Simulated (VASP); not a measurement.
Write the native input for VASP 6.6.1 that does the following.

```
Task                   : single point
Functional             : PBEsol
Potentials or basis    : VASP PAW PBE potentials, release 64 (Co_sv, O)
Cutoff                 : 700 eV
k mesh                 : 10 × 10 × 10
Occupations            : fermi-dirac, width 0.05 eV
Spin                   : collinear spin, ferromagnetic start
Starting moments       : [2.0, 0.0] μB
Hubbard terms          : Co d U = 8.0 eV
Dipole correction      : no
Further INCAR settings : ALGO = Normal; EDIFF = 1e-06; NBANDS = 22
```

The structure of CoO lies in POSCAR:

```
CoO
1.0
    1.6022198417      0.9250420569      2.5664708903
   -1.6022198417      0.9250420569      2.5664708903
    0.0000000000     -1.8500841138      2.5664708903
Co O
1 1
Direct
    0.9989783200      0.9989783200      0.9989783200
    0.7510210300      0.7510210300      0.7510210300
```

The input as run:

INCAR

```
SYSTEM = CoO
ALGO     = Normal         ! electronic algorithm
EDIFF    = 1E-6           ! SCF threshold, eV
ENCUT    = 700            ! plane-wave cutoff, eV
GGA      = PS             ! functional
GGA_COMPAT= .False.      
ISIF     = 2              ! what is computed and relaxed
ISMEAR   = -1             ! smearing method
ISPIN    = 2              ! spin polarisation
LASPH    = .True.         ! aspherical terms in the spheres
LCHARG   = .True.         ! write CHGCAR
LDAU     = .True.         ! DFT+U
LDAUJ    = 0 0          
LDAUL    = 2 -1           ! shell
LDAUPRINT= 1            
LDAUTYPE = 2            
LDAUU    = 8 0            ! U, eV
LELF     = .True.         ! ELF
LMAXMIX  = 4              ! l up to which the mixer works
LORBIT   = 11             ! projections on sites
LREAL    = .False.        ! projectors in reciprocal space
LVHAR    = .True.       
LWAVE    = .False.        ! write WAVECAR
MAGMOM   = 2 0            ! initial moments
NBANDS   = 22             ! bands
NELM     = 200            ! most SCF steps
PREC     = Accurate       ! precision mode
SIGMA    = 0.05           ! smearing width, eV
```

KPOINTS

```
k-points
0
Gamma
  10 10 10
  0 0 0
```

Potentials or basis: VASP PAW PBE potentials, release 64 (Co_sv, O).

Run with:

```bash
$ cat potpaw_PBE.64/Co_sv/POTCAR potpaw_PBE.64/O/POTCAR > POTCAR
$ mpirun -np 1 vasp_std > vasp.out
```

It gave:

```
Pressure                                              : 10.9 GPa
Largest force                                         : 0.485 eV/Å
Band gap on the k mesh                                : 0.82 eV
Net moment                                            : 3.00 μB per cell
Site moments                                          : Co +2.74; O +0.11 μB
Valence electrons inside the program's atomic spheres : Co 15.03; O 5.05
```

Caveat: the stress differs along the axes, from 8 to 16 GPa; the PAW data sets were made with another functional, which shifts forces and pressure a little; a cell with one magnetic atom can't hold antiferromagnetic order, which such compounds often take.

It took 5 min on 1 thread of Intel(R) Xeon(R) Platinum 8259CL CPU @ 2.50GHz (Skylake/Cascade Lake), with other jobs on the host, peak memory 0.26 GiB.
